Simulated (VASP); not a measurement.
# Zr (P6/mmm) in VASP: further runs

Zr is run at these levels: PBE; tasks: single point, relaxation of cell and atoms.

Everything below comes from runs of VASP 6.6.1. Logs are shortened: lines on timing, memory, paths and dates and some standing lists are left out, and cuts for length are marked.

## 1. The cell of the first run

It takes space group P6/mmm (No. 191, hexagonal). The conventional cell has a = 2.422 Å, b = 2.422 Å, c = 2.345 Å, α = 90.00°, β = 90.00°, γ = 120.00°. Zr (site symmetry 6/mmm) has 8 Zr at 2.34 to 2.42 Å within 3.1 Å.

This isn't the form of Zr at room conditions, which is hcp.

## 2. Single point, PBE

INCAR reads:

```
SYSTEM = Zr
ALGO = Normal
EDIFF = 1E-7
ENCUT = 520
GGA = PE
ISIF = 2
ISMEAR = -1
LASPH = .TRUE.
LCHARG = .TRUE.
LELF = .TRUE.
LREAL = .FALSE.
LVHAR = .TRUE.
LWAVE = .FALSE.
NBANDS = 12
NELM = 80
PREC = Accurate
SIGMA = 0.1
```

KPOINTS reads:

```
k-points
0
G
  18 18 17
  0 0 0
```

POSCAR reads:

```
Zr
1.0
    2.4220109180      0.0000000000      0.0000000000
   -1.2110054590      2.0975229832      0.0000000000
    0.0000000000      0.0000000000      2.3447769584
Zr
1
Direct
    0.0000000000      0.0000000000      0.0000000000
```

Potentials or basis: VASP PAW PBE potentials, release 64 (Zr_sv).

On the command line:

```sh
cat potpaw_PBE.64/Zr_sv/POTCAR > POTCAR
mpirun -np 1 vasp_std > vasp.out
```

OUTCAR:

```text
SYSTEM = Zr
   EDIFF = 1E-7
   ENCUT = 520
   GGA = PE
   ISIF = 2
   ISMEAR = -1
   LASPH = .TRUE.
   LREAL = .FALSE.
   NELM = 80
   PREC = Accurate

 ion  position               nearest neighbor table
   1  0.000  0.000  0.000-

  LATTYP: Found a hexagonal cell.
 ALAT       =     2.4220109180
 C/A-ratio  =     0.9681116385

  Lattice vectors:

 A1 = (   2.4220109180,   0.0000000000,   0.0000000000)
 A2 = (  -1.2110054590,   2.0975229832,   0.0000000000)
 A3 = (   0.0000000000,   0.0000000000,   2.3447769584)

Analysis of symmetry for initial positions (statically):
=====================================================================
 Subroutine PRICEL returns:
 Original cell was already a primitive cell.

 Routine SETGRP: Setting up the symmetry group for a
 hexagonal supercell.

 Subroutine GETGRP returns: Found 24 space group operations
 (whereof 24 operations were pure point group operations)
 out of a pool of 24 trial point group operations.

The static configuration has the point symmetry D_6h.

Analysis of symmetry for dynamics (positions and initial velocities):
=====================================================================
 Subroutine PRICEL returns:
 Original cell was already a primitive cell.

 Routine SETGRP: Setting up the symmetry group for a
 hexagonal supercell.

 Subroutine GETGRP returns: Found 24 space group operations
 (whereof 24 operations were pure point group operations)
 out of a pool of 24 trial point group operations.

The dynamic configuration has the point symmetry D_6h.

 Subroutine INISYM returns: Found 24 space group operations
 (whereof 24 operations are pure point group operations),
 and found     1 'primitive' translations

----------------------------------------------------------------------------------------

                                     Primitive cell

  volume of cell :      11.9120

  direct lattice vectors                    reciprocal lattice vectors
     2.422010918  0.000000000  0.000000000     0.412880055  0.238376411  0.000000000
    -1.211005459  2.097522983  0.000000000     0.000000000  0.476752821  0.000000000
     0.000000000  0.000000000  2.344776958     0.000000000  0.000000000  0.426479796

  length of vectors
     2.422010918  2.422010918  2.344776958     0.476752821  0.476752821  0.426479796

  position of ions in fractional coordinates (direct lattice)
     0.000000000  0.000000000  0.000000000

  ion indices of the primitive-cell ions
   primitive index   ion index
                 1           1

[... 81 lines left out ...]
   PSTRESS=    0.0 pullay stress
   NELECT =      12.0000    total number of electrons
   NUPDOWN=      -1.0000    fix difference up-down
   EMIN   =  10.00;   EMAX   =-10.00  energy-range for DOS
   EFERMI =   0.00;   METHOD = LEGACY
   ISMEAR =    -1;   SIGMA  =   0.10  broadening in eV -4-tet -1-fermi 0-gaus
   EFERMI_NEDOS =   21; number of points for ismear=-14 and -15
   IALGO  =     38    algorithm
   IMIX   =      4    mixing-type and parameters
     AMIX     =   0.40;   BMIX     =  1.00
     AMIX_MAG =   1.60;   BMIX_MAG =  1.00
  volume/ion in A,a.u.               =      11.91        80.39
  Fermi-wavevector in a.u.,A,eV,Ry     =   1.641120  3.101268 36.644249  2.693276
  Thomas-Fermi vector in A             =   2.731644
   LORBIT       =      0    0 simple, 1 ext, 2 COOP (PROOUT), +10 PAW based schemes
   GGA     = PE    functional components
   LHFCALC =     F    Hartree Fock is set to
   AEXX    =    0.0000 exact exchange contribution
   IVDW    =     0    specifies the selected vdW correction
   LEPSILON=     F    determine dielectric tensor
   LRPA    =     F    only Hartree local field effects (RPA)
 non-spin polarized calculation
  energy-cutoff  :      520.00
  volume of cell :       11.91
 maximum number of plane-waves:       333
 NGX is ok and might be reduce to    18

 number of electron      12.0000000 magnetization

 Free energy of the ion-electron system (eV)
  ---------------------------------------------------
  ext. energy  EPLUGINS =         0.00000000
  ---------------------------------------------------
  free energy    TOTEN  =        -3.92476324 eV

  energy without entropy =       -3.90716492  energy(sigma->0) =       -3.91596408

 E-fermi :  18.4712     XC(G=0): -14.5176

 val. band max:       18.4331327581   @ k =   0.1667  -0.0000   0.0588
 cond. band min:      18.4776645475   @ k =   0.1111  -0.0000   0.0588
 fundamental gap:      0.0445317894
 Fermi energy:        18.4712378976

 k-point     1 :       0.0000    0.0000    0.0000
  band No.  band energies     occupation
      1     -31.3756      2.00000
      2      -5.7859      2.00000
      3      -5.1313      2.00000
      4      -5.1313      2.00000
      5      13.6017      2.00000
      6      14.2531      2.00000
      7      19.3827      0.00022
      8      19.3827      0.00022
      9      29.9608      0.00000
     10      29.9608      0.00000
     11      30.5469      0.00000
     12      38.0056      0.00000
[... 331 lines left out ...]
 k-point    24 :       0.3889    0.1111    0.0000
  band No.  band energies     occupation
      1     -29.6121      2.00000
      2     -11.5208      2.00000
      3      -7.3292      2.00000
      4      -4.7736      2.00000
      5      13.9500      2.00000
      6      17.3071      1.99998
      7      22.0349      0.00000
      8      23.2722      0.00000
      9      27.1656      0.00000
     10      29.6379      0.00000
     11      35.4531      0.00000
     12      37.3901      0.00000

 [... further k-points ...]

------------------------ aborting loop because EDIFF is reached ----------------------------------------

  FORCE on cell =-STRESS in cart. coord.  units (eV):
  Direction    XX          YY          ZZ          XY          YZ          ZX
  --------------------------------------------------------------------------------------
  -------------------------------------------------------------------------------------
  Total       15.0208348     15.0208348     15.0143828      0.0000000     -0.0000000     -0.0000000
  in kB     2020.3205946   2020.3205945   2019.4527827      0.0000000     -0.0000000     -0.0000000
  external PRESSURE =    2020.0313239 kB  Pullay stress =       0.0000000 kB

 VOLUME and BASIS-vectors are now :
 -----------------------------------------------------------------------------
  energy-cutoff  :      520.00
  volume of cell :       11.91
      direct lattice vectors                 reciprocal lattice vectors
     2.422010918  0.000000000  0.000000000     0.412880055  0.238376411  0.000000000
    -1.211005459  2.097522983  0.000000000     0.000000000  0.476752821  0.000000000
     0.000000000  0.000000000  2.344776958     0.000000000  0.000000000  0.426479796

 POSITION                                       TOTAL-FORCE (eV/Angst)
 -----------------------------------------------------------------------------------
      0.00000      0.00000      0.00000         0.000000      0.000000      0.000000
 -----------------------------------------------------------------------------------
    total drift:                               -0.000000      0.000000      0.000000

  FREE ENERGIE OF THE ION-ELECTRON SYSTEM (eV)
  ---------------------------------------------------
  free  energy   TOTEN  =        -3.9247632355 eV

  energy  without entropy=       -3.9071649156  energy(sigma->0) =       -3.91596408
```

Run time: 34 s. Hardware: 1 thread of Intel Xeon Platinum 8488C (Sapphire Rapids), shared host; peak memory 0.16 GiB.

Results:

| Item | Value |
| --- | --- |
| Free energy | -3.9248 eV |
| Pressure | 202.0 GPa |
| Band gap on the k mesh | zero (bands 6 and 7 overlap by 3.78 eV) |

Stress tensor (GPa, compression positive):
```
202.03   0.00   0.00
  0.00 202.03   0.00
  0.00   0.00 201.95
```

Levels at points of the mesh, in eV from the Fermi level:
| k point | band 3 | band 4 | band 5 | band 6 | band 7 | band 8 | band 9 | band 10 |
| --- | --- | --- | --- | --- | --- | --- | --- | --- |
| (0.00, 0.00, 0.00) | -23.60 | -23.60 | -4.87 | -4.22 | 0.91 | 0.91 | 11.49 | 11.49 |
| (0.50, 0.00, 0.00) | -25.18 | -23.24 | -5.85 | -1.10 | 3.19 | 5.52 | 9.60 | 12.57 |

Caveat: the cell stands under pressure.

## 3. Relaxation of cell and atoms, PBE, target pressure 200 GPa, at which the enthalpy is minimised

This run uses another cell than the first one, of 11.62 Å³/atom.

INCAR reads:

```
PREC = Accurate
ENCUT = 600
EDIFF = 1E-6
ISMEAR = -1
SIGMA = 0.1
LREAL = F
LASPH = T
NELM = 80
ALGO = Normal
ISIF = 3
LWAVE = F
LCHARG = F
GGA = PE
IBRION = 2
NSW = 60
EDIFFG = -0.005
PSTRESS = 2000.0
```

KPOINTS reads:

```
Automatic mesh
0
Gamma
  18 18 17
```

POSCAR reads:

```
Zr
1.0
    2.4259836008      0.0000000000      0.0000000000
   -1.2129918004      2.1009634275      0.0000000000
    0.0000000000      0.0000000000      2.2804245848
Zr
1
Direct
    0.0000000000      0.0000000000      0.0000000000
```

Potentials or basis: VASP PAW PBE potentials, release 64 (Zr_sv).

On the command line:

```sh
cat potpaw_PBE.64/Zr_sv/POTCAR > POTCAR
mpirun -np 1 vasp_std > vasp.out
```

Wall time 3.4 min (1 thread of Intel Xeon Platinum 8488C (Sapphire Rapids), shared host); peak memory 0.18 GiB.

Results (log left out):

```yaml
Free_energy: -3.9678 eV
Relaxed_volume: 11.95 Å³/atom
Relaxed_cell: a = 2.424 Å, b = 2.424 Å, c = 2.347 Å, α = 90.00°, β = 90.00°, γ = 120.00°
Space_group_after_relaxing_to_0.1_Å: P6/mmm (No. 191)
Energy_change_on_relaxing_the_run_minimises_the_enthalpy: -446.2 meV/atom
Ionic_steps: 12
Pressure_after_relaxing: 200.0 GPa
Band_gap_on_the_k_mesh: zero (bands 6 and 7 overlap by 3.77 eV)
```

Stress tensor (GPa, compression positive):
```
200.03   0.00   0.00
  0.00 200.03   0.00
  0.00   0.00 199.94
```

The path:
```
step  energy change (eV)  largest force (eV/Å)  pressure (GPa)  volume (Å³)
   1              0.0000                0.0000          220.18        11.62
   2             -2.4083                0.0000          109.27        14.21
   3             -0.6130                0.0000          192.05        12.08
   4             -0.5346                0.0000          195.65        12.02
   5             -0.1265                0.0000          214.47        11.71
   6             -0.4370                0.0000          200.42        11.94
   7             -0.4418                0.0000          200.22        11.94
   8             -0.4438                0.0000          200.11        11.94
   9             -0.4578                0.0000          199.46        11.96
  10             -0.4477                0.0000          199.90        11.95
  11             -0.4438                0.0000          200.07        11.94
  12             -0.4462                0.0000          200.00        11.95
```

Final structure:
```xyz
1
Lattice="2.4243 0.0000 0.0000 -1.2122 2.0995 0.0000 0.0000 0.0000 2.3470" Properties=species:S:1:pos:R:3 pbc="T T T"
Zr    0.0000    0.0000    0.0000
```

Levels at points of the mesh, in eV from the Fermi level:
| k point | band 4 | band 5 | band 6 | band 7 | band 8 | band 9 |
| --- | --- | --- | --- | --- | --- | --- |
| (0.00, 0.00, 0.00) | -23.61 | -4.86 | -4.22 | 0.92 | 0.92 | 11.46 |
| (0.50, 0.00, 0.00) | -23.26 | -5.83 | -1.10 | 3.19 | 5.50 | 9.58 |

Caveat: the cell is relaxed towards a set pressure, so the run minimises the enthalpy, not the energy.

## 4. Relaxation of cell and atoms, PBE, target pressure 200 GPa, at which the enthalpy is minimised

INCAR reads:

```
SYSTEM = Zr
PREC = Accurate
ENCUT = 600
EDIFF = 1E-6
ISMEAR = -1
SIGMA = 0.1
LREAL = .False.
LASPH = .True.
NELM = 80
ALGO = Normal
ISIF = 3
LWAVE = .False.
LCHARG = .False.
GGA = PE
IBRION = 2
NSW = 32
EDIFFG = -0.005
PSTRESS = 2000.0
```

KPOINTS reads:

```
regular mesh
0
Gamma
  18 18 17
  0 0 0
```

POSCAR reads:

```
Zr
1.0
    2.4220109180      0.0000000000      0.0000000000
   -1.2110054590      2.0975229832      0.0000000000
    0.0000000000      0.0000000000      2.3447769584
Zr
1
Direct
    0.0000000000      0.0000000000      0.0000000000
```

On the command line:

```sh
cat potpaw_PBE.64/Zr_sv/POTCAR > POTCAR
mpirun -np 1 vasp_std > vasp.out
```

Run time: 72 s. Hardware: 1 thread of Intel Xeon Platinum 8488C (Sapphire Rapids), shared host; peak memory 0.18 GiB.

Results (log left out):

* Free energy: -3.9682 eV
* Relaxed volume: 11.95 Å³/atom
* Relaxed cell: a = 2.424 Å, b = 2.424 Å, c = 2.347 Å, α = 90.00°, β = 90.00°, γ = 120.00°
* Space group after relaxing (to 0.1 Å): P6/mmm (No. 191)
* Energy change on relaxing (the run minimises the enthalpy): -42.8 meV/atom
* Ionic steps: 3
* Pressure after relaxing: 200.0 GPa
* Band gap on the k mesh: zero (bands 6 and 7 overlap by 3.77 eV)

The path:
```csv
step,energy change (eV),largest force (eV/Å),pressure (GPa),volume (Å³)
1,0.0000,0.0000,201.97,11.91
2,-0.3086,0.0000,187.72,12.17
3,-0.0428,0.0000,199.97,11.95
```

Final structure:
```
Zr
1.0
     2.42436    0.00000    0.00000
    -1.21218    2.09956    0.00000
     0.00000    0.00000    2.34695
Zr
1
Direct
  0.00000 0.00000 0.00000
```

Levels at points of the mesh, in eV from the Fermi level:
```csv
k point,band 3,band 4,band 5,band 6,band 7,band 8,band 9,band 10
"(0.00, 0.00, 0.00)",-23.62,-23.62,-4.86,-4.23,0.92,0.92,11.46,11.46
"(0.50, 0.00, 0.00)",-25.18,-23.26,-5.83,-1.10,3.19,5.50,9.58,12.54
```

Caveat: the cell is relaxed towards a set pressure, so the run minimises the enthalpy, not the energy.

## 5. Summary

```csv
task,cell,cutoff (eV),gap on the mesh (eV),pressure (GPa)
single point,"a = 2.422, b = 2.422, c = 2.345 Å, angles 90.0, 90.0, 120.0°, 1 atom",520,none,202.0
relaxation of cell and atoms,"relaxed to 200 GPa from a = 2.426, b = 2.426, c = 2.280 Å, angles 90.0, 90.0, 120.0°, 1 atom",600,none,200.0
relaxation of cell and atoms,"relaxed to 200 GPa from a = 2.422, b = 2.422, c = 2.345 Å, angles 90.0, 90.0, 120.0°, 1 atom",600,none,200.0
```

Alike in all rows: level PBE; potentials or basis VASP PAW PBE potentials, release 64 (Zr_sv); no spin polarisation; k mesh 18 × 18 × 17; smearing fermi-dirac 0.1 eV.

Caveats: the cell is relaxed towards a set pressure, so the run minimises the enthalpy, not the energy (at least some runs); the cell stands under pressure (at least some runs).

Absolute energies hang on the potentials; compare differences alone.

The gap in the log of VASP goes by the Fermi energy; the results here count the filled bands.